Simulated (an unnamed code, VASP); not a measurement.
**ZnO in VASP and in the unnamed code**

```xyz
2
Lattice="4.0417 0.0000 0.0000 0.0000 4.0417 0.0000 0.0000 0.0000 3.4540" Properties=species:S:1:pos:R:3 pbc="T T T"
Zn    0.0000    0.0000    0.0000
O     0.0000    0.0000    1.7270
```

Alike in both runs: task relaxation of cell and atoms; functional PBE; k mesh 8 × 8 × 8; occupations gaussian, width 0.02 eV; no spin polarisation.

|  | VASP | unnamed code |
| --- | --- | --- |
| version | VASP 6.6.1 | unnamed code |
| potentials or method | VASP PAW PBE potentials, release 64 (Zn, O), cutoff 600 eV | scalar-relativistic, plane waves, PAW |
| valence electrons in the cell | 18 | 18 |

The unnamed code gave:

```
gap on the k mesh at the Fermi level, each at its own relaxed structure (eV) : 1.85
relaxed volume (Å³/atom)                                                     : 38.39
relaxed cell length with the largest relative difference (Å)                 : 4.711
```

Question: Which values does VASP return?

Answer: gap on the k mesh at the Fermi level, each at its own relaxed structure (eV): 1.68; relaxed volume (Å³/atom): 35.29; relaxed cell length with the largest relative difference (Å): 4.508.

One of these differences is far larger than is usual between the two programs; its cause wasn't traced.

Noted on VASP's run: the volume moved by over 15 %.

Time and hardware:

- unnamed code: 97 s of wall time on 1 thread of an Arm Neoverse V1, started by `dft run input.yaml --threads 1 --pin off --max-ram 2560MiB --backend cpu --events-out ev --progress --plain --runs-dir out`.

Each time is that of a single run on a shared host, so it is rough. The unnamed code's time covers its whole relaxation, of 22 steps. The unnamed code was a development build. These times show the scale of the cost.
